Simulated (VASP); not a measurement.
WS2, 6 atoms in the cell. It takes space group P6_3/mmc (No. 194, hexagonal). Conventional cell: a = 3.154 Å, b = 3.154 Å, c = 12.024 Å, α = 90.00°, β = 90.00°, γ = 120.00°. W (site symmetry -6m2) has 6 S at 2.41 Å and 6 W at 3.15 Å within 3.2 Å. S (site symmetry 3m) has 3 W at 2.41 Å and 7 S at 3.15 Å within 3.2 Å.  This cell differs from its parent crystal: strain along c alone, the other axes held: -1.0 %, then relaxed in part.

* Program: VASP 6.6.1
* Task: single point
* Functional: PBE
* Dispersion: D3(BJ)
* Potentials or basis: VASP PAW PBE potentials, release 64 (W_sv, S)
* Cutoff: 520 eV
* k mesh: 12 × 12 × 4
* Occupations: gaussian, width 0.02 eV
* Spin: no spin polarisation
* Dipole correction: no
* Further INCAR settings: ALGO = Normal; EDIFF = 1e-07; NBANDS = 35

Potentials or basis: VASP PAW PBE potentials, release 64 (W_sv, S).

Command:

```console
$ cat potpaw_PBE.64/W_sv/POTCAR potpaw_PBE.64/S/POTCAR > POTCAR
$ mpirun -np 1 vasp_std > vasp.out
```

Hardware: 1 thread of Intel(R) Xeon(R) Platinum 8259CL CPU @ 2.50GHz (Skylake/Cascade Lake) (shared host).

Question: Estimate the wall time of this run.

Answer: Wall time 2.6 min on 1 thread of Intel(R) Xeon(R) Platinum 8259CL CPU @ 2.50GHz (Skylake/Cascade Lake), on a shared host, peak memory 0.33 GiB. Counts: scf iterations 17, k points 57.
